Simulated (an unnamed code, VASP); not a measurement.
Sr in VASP and in the unnamed code

INCAR

```
PREC = Accurate
ENCUT = 520
EDIFF = 1E-6
ISMEAR = -1
SIGMA = 0.05
LREAL = F
LASPH = T
NELM = 100
ALGO = Normal
ISIF = 2
LWAVE = F
LCHARG = T
GGA = PE
LELF = T
LVHAR = T
NBANDS = 11
```

File KPOINTS:

```
Automatic mesh
0
Gamma
  13 13 13
```

File POSCAR:

```
Sr
1.0
    3.7737508516      0.0000000000      0.0000000000
    0.0000000000      3.7737508516      0.0000000000
    0.0000000000      0.0000000000      3.7737508516
Sr
1
Direct
    0.0000000000      0.0000000000      0.0000000000
```

Input for the unnamed code:

```yaml
crystal:
  lattice:
    - [3.7737508516, 0.0, 0.0]
    - [0.0, 3.7737508516, 0.0]
    - [0.0, 0.0, 3.7737508516]
  atoms:
    - { symbol: Sr, position: [0.0, 0.0, 0.0] }
kpoints:
  mp_grid: { grid: [13, 13, 13] }
scf:
  occupations: { method: fermi_dirac, width: 0.05 }
hamiltonian:
  xc: pbe
  pseudopotentials: { kind: all_electron, lapw: { basis_error: 0.001 } }
output:
  forces: true
  stress: true
  eigenvalues: true
```

Change from the starting cell: volume scaled by 0.9405.

Alike in both runs: task single point; functional PBE; k mesh 13 × 13 × 13; occupations fermi-dirac, width 0.05 eV; no spin polarisation.

|  | VASP | unnamed code |
| --- | --- | --- |
| version | VASP 6.6.1 | unnamed code |
| potentials or method | VASP PAW PBE potentials, release 64 (Sr_sv), cutoff 520 eV | all-electron LAPW, scalar-relativistic |

```csv
,VASP,unnamed code,unnamed code less VASP
pressure (GPa),0.5,0.5,0.00
```

The unnamed code ran all-electron here, and VASP with PAW potentials.

Time and hardware:

|  | VASP | unnamed code |
| --- | --- | --- |
| wall time | not given | 4.3 s |
| run on | 1 core | 1 thread |
| processor | AMD EPYC 7R13 (Zen 3) | Arm Neoverse V1 |
| launch command | `mpirun -np 1 vasp_std > vasp.out` | `dft run input.yaml --threads 1 --pin off --max-ram 2048MiB --backend cpu --events-out ev --progress --plain --runs-dir out` |

Each run was timed once on a host shared with other jobs, which can slow it. A time includes anything else that the run computed. The unnamed code was a development build.
